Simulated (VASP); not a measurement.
# SnO2 in VASP: single point with PBE+D3(BJ)

Aim: the single point of SnO2 with PBE+D3(BJ).

Everything below comes from runs of VASP 6.6.1. Logs are shortened: lines on timing, memory, paths and dates and some standing lists are left out, and cuts for length are marked.

**1. The cell of the first run**

The cell holds a slab with vacuum, 6 atoms: a = 3.090 Å, b = 3.090 Å, c = 22.421 Å, α = 90.00°, β = 90.00°, γ = 120.00°.

**2. Single point, PBE+D3(BJ) (layers slid over each other)**

Contents of INCAR:

```
SYSTEM = SnO2
  ALGO = Normal
  DIPOL = 0.5 0.5 0.371
  EDIFF = 1E-6
  ENCUT = 520
  GGA = PE
  GGA_COMPAT = .FALSE.
  IDIPOL = 3
  ISIF = 2
  ISMEAR = 0
  IVDW = 12
  LASPH = .TRUE.
  LCHARG = .FALSE.
  LDIPOL = .TRUE.
  LREAL = .FALSE.
  LWAVE = .FALSE.
  NBANDS = 35
  NELM = 120
  NELMDL = -8
  PREC = Accurate
  SIGMA = 0.05
```

Contents of KPOINTS:

```
k-points
0
G
  9 9 1
  0 0 0
```

Contents of POSCAR:

```
SnO2
1.0
    3.0899078398      0.0000000000      0.0000000000
   -1.5449539199      2.6759386846      0.0000000000
    0.0000000000      0.0000000000     22.4214588800
Sn O
2 4
Direct
    0.0000000000      0.0000000000      0.2555750164
    0.1666666667      0.6666666667      0.4857442247
    0.3333333333      0.6666666667      0.3104494439
    0.3333333333      0.6666666667      0.2007005888
    0.5000000000      1.3333333333      0.5406186522
    0.5000000000      1.3333333333      0.4308697972
```

Potentials or basis: VASP PAW PBE potentials, release 64 (Sn_d, O).

Run with:

```
$ cat potpaw_PBE.64/Sn_d/POTCAR potpaw_PBE.64/O/POTCAR > POTCAR
$ mpirun -np 1 vasp_std > vasp.out
```

OUTCAR:

```text
SYSTEM = SnO2
   EDIFF = 1E-6
   ENCUT = 520
   GGA = PE
   ISIF = 2
   ISMEAR = 0
   IVDW = 12
   LASPH = .TRUE.
   LREAL = .FALSE.
   NELM = 120
   NELMDL = -8
   PREC = Accurate
 IVDW          = 12

 ion  position               nearest neighbor table
   1  0.000  0.000  0.256-   3 2.17   3 2.17   3 2.17   4 2.17   4 2.17   4 2.17
   2  0.167  0.667  0.486-   6 2.17   5 2.17   6 2.17   6 2.17   5 2.17   5 2.17
   3  0.333  0.667  0.310-   1 2.17   1 2.17   1 2.17
   4  0.333  0.667  0.201-   1 2.17   1 2.17   1 2.17
   5  0.500  0.333  0.541-   2 2.17   2 2.17   2 2.17
   6  0.500  0.333  0.431-   2 2.17   2 2.17   2 2.17

  LATTYP: Found a hexagonal cell.
 ALAT       =     3.0899078398
 C/A-ratio  =     7.2563519828

  Lattice vectors:

 A1 = (   3.0899078398,   0.0000000000,   0.0000000000)
 A2 = (  -1.5449539199,   2.6759386846,   0.0000000000)
 A3 = (   0.0000000000,   0.0000000000,  22.4214588800)

Analysis of symmetry for initial positions (statically):
=====================================================================
 Subroutine PRICEL returns:
 Original cell was already a primitive cell.

 Routine SETGRP: Setting up the symmetry group for a
 hexagonal supercell.

 Subroutine GETGRP returns: Found  1 space group operations
 (whereof  1 operations were pure point group operations)
 out of a pool of 24 trial point group operations.

The static configuration has the point symmetry C_1 .

Analysis of symmetry for dynamics (positions and initial velocities):
=====================================================================
 Subroutine PRICEL returns:
 Original cell was already a primitive cell.

 Routine SETGRP: Setting up the symmetry group for a
 hexagonal supercell.

 Subroutine GETGRP returns: Found  1 space group operations
 (whereof  1 operations were pure point group operations)
 out of a pool of 24 trial point group operations.

The dynamic configuration has the point symmetry C_1 .

 Subroutine INISYM returns: Found  1 space group operations
 (whereof  1 operations are pure point group operations),
 and found     1 'primitive' translations

----------------------------------------------------------------------------------------

                                     Primitive cell

  volume of cell :     185.3897

  direct lattice vectors                    reciprocal lattice vectors
     3.089907840  0.000000000  0.000000000     0.323634248  0.186850320  0.000000000
    -1.544953920  2.675938685  0.000000000     0.000000000  0.373700640  0.000000000
     0.000000000  0.000000000 22.421458880     0.000000000  0.000000000  0.044600131

  length of vectors
     3.089907840  3.089907840 22.421458880     0.373700640  0.373700640  0.044600131

  position of ions in fractional coordinates (direct lattice)
     0.000000000  0.000000000  0.255575016
     0.166666667  0.666666667  0.485744225
     0.333333333  0.666666667  0.310449444
     0.333333333  0.666666667  0.200700589
     0.500000000  0.333333333  0.540618652
     0.500000000  0.333333333  0.430869797

  ion indices of the primitive-cell ions
   primitive index   ion index
                 1           1
                 2           2
                 3           3
                 4           4
                 5           5
                 6           6

----------------------------------------------------------------------------------------

 KPOINTS: k-points

Automatic generation of k-mesh.
 Grid dimensions read from file:
 generate k-points for:    9    9    1

 Generating k-lattice:

  Cartesian coordinates                     Fractional coordinates (reciprocal lattice)
     0.035959361  0.020761147  0.000000000     0.111111111  0.000000000  0.000000000
     0.000000000  0.041522293  0.000000000     0.000000000  0.111111111  0.000000000
     0.000000000  0.000000000  0.044600131     0.000000000  0.000000000  1.000000000

  Length of vectors
     0.041522293  0.041522293  0.044600131

  Shift w.r.t. Gamma in fractional coordinates (k-lattice)
     0.000000000  0.000000000  0.000000000

 Subroutine IBZKPT returns following result:
 ===========================================

 Found     41 irreducible k-points:

 Following reciprocal coordinates:
            Coordinates               Weight
  0.000000  0.000000  0.000000      1.000000
  0.111111 -0.000000  0.000000      2.000000
  0.000000  0.111111  0.000000      2.000000
 -0.111111  0.111111  0.000000      2.000000
  0.222222 -0.000000  0.000000      2.000000
  0.000000  0.222222  0.000000      2.000000
[... 16 lines left out ...]
  0.333333  0.111111  0.000000      2.000000
 -0.111111  0.444444  0.000000      2.000000
 [... further k-points ...]
   k-points           NKPTS =     41   k-points in BZ     NKDIM =     41   number of bands    NBANDS=     35
   number of dos      NEDOS =    301   number of ions     NIONS =      6
   total plane-waves  NPLWV =  96768
   dimension x,y,z NGX =    24 NGY =   24 NGZ =  168
   dimension x,y,z NGXF=    48 NGYF=   48 NGZF=  336
   ions per type =               2   4
   NGX,Y,Z   is equivalent  to a cutoff of  12.91, 12.91, 12.46 a.u.
   NGXF,Y,Z  is equivalent  to a cutoff of  25.83, 25.83, 24.91 a.u.
 SYSTEM =  SnO2
   PREC   = accura    normal or accurate (medium, high low for compatibility)
   ISTART =      0    job   : 0-new  1-cont  2-samecut
   ICHARG =      2    charge: 1-file 2-atom 10-const
   ISPIN  =      1    spin polarized calculation?
   LNONCOLLINEAR =      F non collinear calculations
   LSORBIT =      F    spin-orbit coupling
   LASPH  =      T    aspherical Exc in radial PAW
   ENCUT  =  520.0 eV  38.22 Ry    6.18 a.u.   5.75  5.75 41.69*2*pi/ulx,y,z
   NELM   =    120;   NELMIN=  2; NELMDL= -8     # of ELM steps
   EDIFF  = 0.1E-05   stopping-criterion for ELM
   LREAL  =      F    real-space projection
   EDIFFG = 0.1E-04   stopping-criterion for IOM
   NSW    =      0    number of steps for IOM
   IBRION =     -1    ionic relax: 0-MD 1-quasi-New 2-CG
   NFREE  =      0    steps in history (QN), initial steepest desc. (CG)
   ISIF   =      2    stress and relaxation
   ISYM   =      2    0-nonsym 1-usesym 2-fastsym
   POTIM  = 0.5000    time-step for ionic-motion
   TEBEG  =    0.0;   TEEND  =   0.0 temperature during run
   PSTRESS=    0.0 pullay stress
   NELECT =      52.0000    total number of electrons
   NUPDOWN=      -1.0000    fix difference up-down
   EMIN   =  10.00;   EMAX   =-10.00  energy-range for DOS
   EFERMI =   0.00;   METHOD = LEGACY
   ISMEAR =     0;   SIGMA  =   0.05  broadening in eV -4-tet -1-fermi 0-gaus
   EFERMI_NEDOS =   21; number of points for ismear=-14 and -15
   IALGO  =     38    algorithm
   IMIX   =      4    mixing-type and parameters
     AMIX     =   0.40;   BMIX     =  1.00
     AMIX_MAG =   1.60;   BMIX_MAG =  1.00
  volume/ion in A,a.u.               =      30.90       208.51
  Fermi-wavevector in a.u.,A,eV,Ry     =   1.071636  2.025099 15.624991  1.148404
  Thomas-Fermi vector in A             =   2.207383
   LORBIT       =      0    0 simple, 1 ext, 2 COOP (PROOUT), +10 PAW based schemes
   GGA     = PE    functional components
   LHFCALC =     F    Hartree Fock is set to
   AEXX    =    0.0000 exact exchange contribution
   IVDW    =    12    specifies the selected vdW correction
   LEPSILON=     F    determine dielectric tensor
   LRPA    =     F    only Hartree local field effects (RPA)
 non-spin polarized calculation
 Gauss-broadening in eV      SIGMA  =   0.05
  energy-cutoff  :      520.00
  volume of cell :      185.39
 maximum number of plane-waves:      5018
   NGX = 11   NGY = 11   NGZ = 83

 dipolmoment           0.000000      0.000000     -0.000068 electrons x Angstroem

 number of electron      52.0000006 magnetization

 dipolmoment           0.000000      0.000000      0.000611 electrons x Angstroem

 Free energy of the ion-electron system (eV)
  ---------------------------------------------------
  ext. energy  EPLUGINS =         0.00000000
  ---------------------------------------------------
  free energy    TOTEN  =       -33.43734894 eV

  energy without entropy =      -33.43734894  energy(sigma->0) =      -33.43734894

 E-fermi :  -2.4766     XC(G=0):  -5.0235

 val. band max:       -2.6784666863   @ k =   0.4444   0.1111   0.0000
 cond. band min:      -2.2814297847   @ k =   0.0000   0.0000   0.0000
 fundamental gap:      0.3970369015
 Fermi energy:        -2.4766444871

 k-point     1 :       0.0000    0.0000    0.0000
  band No.  band energies     occupation
      1     -23.5377      2.00000
      2     -23.5377      2.00000
      3     -23.5252      2.00000
      4     -23.5251      2.00000
      5     -23.4739      2.00000
      6     -23.4611      2.00000
[... 27 lines left out ...]
     34       7.7399      0.00000
     35       8.3150      0.00000

 k-point     2 :       0.1111   -0.0000    0.0000
  band No.  band energies     occupation
      1     -23.6061      2.00000
      2     -23.5936      2.00000
      3     -23.4986      2.00000
      4     -23.4861      2.00000
      5     -23.4159      2.00000
      6     -23.4031      2.00000
[... 27 lines left out ...]
     34       6.8387      0.00000
     35       6.8863      0.00000

 k-point     3 :       0.0000    0.1111    0.0000
  band No.  band energies     occupation
      1     -23.6060      2.00000
      2     -23.5935      2.00000
      3     -23.4986      2.00000
      4     -23.4861      2.00000
      5     -23.4159      2.00000
      6     -23.4031      2.00000
[... 27 lines left out ...]
     34       6.8387      0.00000
     35       6.8883      0.00000

 k-point     4 :      -0.1111    0.1111    0.0000
  band No.  band energies     occupation
      1     -23.6061      2.00000
      2     -23.5934      2.00000
      3     -23.4986      2.00000
      4     -23.4862      2.00000
      5     -23.4159      2.00000
      6     -23.4032      2.00000
[... 27 lines left out ...]
     34       6.8381      0.00000
     35       6.8904      0.00000

 k-point     5 :       0.2222   -0.0000    0.0000
  band No.  band energies     occupation
      1     -23.7278      2.00000
      2     -23.7153      2.00000
      3     -23.4715      2.00000
      4     -23.4586      2.00000
      5     -23.3983      2.00000
      6     -23.3857      2.00000
[... 638 lines left out ...]
 k-point    22 :       0.3333   -0.1111    0.0000
  band No.  band energies     occupation
      1     -23.7756      2.00000
      2     -23.7631      2.00000
      3     -23.5831      2.00000
      4     -23.5703      2.00000
      5     -23.3832      2.00000
      6     -23.3704      2.00000
[... 27 lines left out ...]
     34       7.0946      0.00000
     35       7.5848      0.00000

 k-point    23 :       0.3333    0.1111    0.0000
  band No.  band energies     occupation
      1     -23.8587      2.00000
      2     -23.8462      2.00000
      3     -23.7119      2.00000
      4     -23.6989      2.00000
      5     -23.2873      2.00000
      6     -23.2869      2.00000
[... 27 lines left out ...]
     34       7.4821      0.00000
     35       8.6312      0.00000

 k-point    24 :      -0.1111    0.4444    0.0000
  band No.  band energies     occupation
      1     -23.8586      2.00000
      2     -23.8461      2.00000
      3     -23.7119      2.00000
      4     -23.6992      2.00000
      5     -23.2875      2.00000
      6     -23.2869      2.00000
[... 27 lines left out ...]
     34       7.4704      0.00000
     35       8.6330      0.00000

 [... further k-points ...]

------------------------ aborting loop because EDIFF is reached ----------------------------------------

 vacuum level on the upper side and lower side of the slab       (xc-potential included)        -0.003        -0.019

 Edisp (eV)   -0.90271

 E8    (eV) :    -0.3672

  FORCE on cell =-STRESS in cart. coord.  units (eV):
  Direction    XX          YY          ZZ          XY          YZ          ZX
  --------------------------------------------------------------------------------------
  -------------------------------------------------------------------------------------
  Total       0.33906     0.36262    -0.01867    -0.06876    -0.03599     0.05999
  in kB       2.93022     3.13381    -0.16138    -0.59424    -0.31107     0.51844
  external pressure =        1.97 kB  Pullay stress =        0.00 kB

 VOLUME and BASIS-vectors are now :
 -----------------------------------------------------------------------------
  energy-cutoff  :      520.00
  volume of cell :      185.39
      direct lattice vectors                 reciprocal lattice vectors
     3.089907840  0.000000000  0.000000000     0.323634248  0.186850320  0.000000000
    -1.544953920  2.675938685  0.000000000     0.000000000  0.373700640  0.000000000
     0.000000000  0.000000000 22.421458880     0.000000000  0.000000000  0.044600131

 POSITION                                       TOTAL-FORCE (eV/Angst)
 -----------------------------------------------------------------------------------
      0.00000      0.00000      5.73036         0.003717      0.001572      0.043663
     -0.51498      1.78396     10.89109         0.005921      0.000286     -0.048791
     -0.00000      1.78396      6.96073        -0.037090      0.017703      0.044242
     -0.00000      1.78396      4.50000         0.004907     -0.002211     -0.057467
      1.02997      0.89198     12.12146        -0.002996      0.002535      0.058574
      1.02997      0.89198      9.66073         0.025541     -0.019885     -0.040220
 -----------------------------------------------------------------------------------
    total drift:                               -0.000178     -0.000035     -0.000778

  FREE ENERGIE OF THE ION-ELECTRON SYSTEM (eV)
  ---------------------------------------------------
  free  energy   TOTEN  =       -34.3400548643 eV

  energy  without entropy=      -34.3400548641  energy(sigma->0) =      -34.34005486

 vacuum level on the upper side and lower side of the slab         5.705         5.692
```

Wall time 11 min (1 thread of Oxide Virtual Turin-like, shared host); peak memory 0.38 GiB.

Results:

| Item | Value |
| --- | --- |
| Free energy | -34.3401 eV |
| Largest force | 0.060 eV/Å |
| Band gap on the k mesh | 0.40 eV (least direct gap 0.94 eV) |
| Dispersion energy per atom | -0.150 eV |

Forces on the atoms (eV/Å):
```
Sn   0.004  0.002  0.044
Sn   0.006  0.000 -0.049
O   -0.037  0.018  0.044
O    0.005 -0.002 -0.057
O   -0.003  0.003  0.059
O    0.026 -0.020 -0.040
```

Caveat: the cell differs from its parent crystal (layers slid over each other); semilocal functionals underestimate gaps, and a narrow one can read as zero; spin-orbit coupling is left out, which moves the levels of the heavy elements.
